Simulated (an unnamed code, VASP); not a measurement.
**One calculation of SrTiO3, two programs**

```xyz
10
Lattice="-2.8045 2.8045 3.9786 2.8045 -2.8045 3.9786 2.8045 2.8045 -3.9786" Properties=species:S:1:pos:R:3 pbc="T T T"
Sr    0.0000    2.8045    1.9893
Sr    2.8045    0.0000    1.9893
Ti    0.0000    0.0000    0.0000
Ti    0.0000    0.0000    3.9786
O    -1.2982    1.5062    3.9786
O     1.2982    1.5062    0.0000
O     1.5062    1.2982    3.9786
O     4.1027    1.2982    0.0000
O     0.0000    0.0000    5.9679
O     0.0000    0.0000    1.9893
```

Alike in both runs: functional RPBE; k mesh 8 × 8 × 8; occupations gaussian, width 0.02 eV; no spin polarisation.

The unnamed code relaxed the structure, and its values are those at the end. VASP's run is a single point on that final structure, the one shown.

|  | VASP | unnamed code |
| --- | --- | --- |
| version | VASP 6.6.1 | unnamed code |
| potentials or method | VASP PAW PBE potentials, release 64 (Sr_sv, Ti_sv, O) | scalar-relativistic, plane waves, PAW |
| plane-wave cutoff (eV) | 600 | 420 |
| valence electrons in the cell | 80 | 80 |

VASP gave:

| Quantity | Value |
| --- | --- |
| gap on the k mesh at the Fermi level (eV) | 1.86 |
| least direct gap on the mesh (eV) | 1.86 |
| pressure (GPa) | 0.4 |

**Question.** Estimate the unnamed code's values.

**Answer.** gap on the k mesh at the Fermi level (eV): 1.89; least direct gap on the mesh (eV): 1.89; pressure (GPa): 0.0.

VASP's potentials were made for PBE, not for RPBE.

Run times:

- unnamed code: 43 s of wall time on 8 threads of an AMD EPYC 7R43 (Zen 3), started by `dft run input.yaml --threads 8 --pin off --max-ram 22528MiB --backend cpu --events-out ev --progress --plain --runs-dir out`.

Each time is that of a single run on a shared host, so it is rough. The unnamed code's time covers its whole relaxation, of 9 steps. The unnamed code was a development build. These times show the scale of the cost.
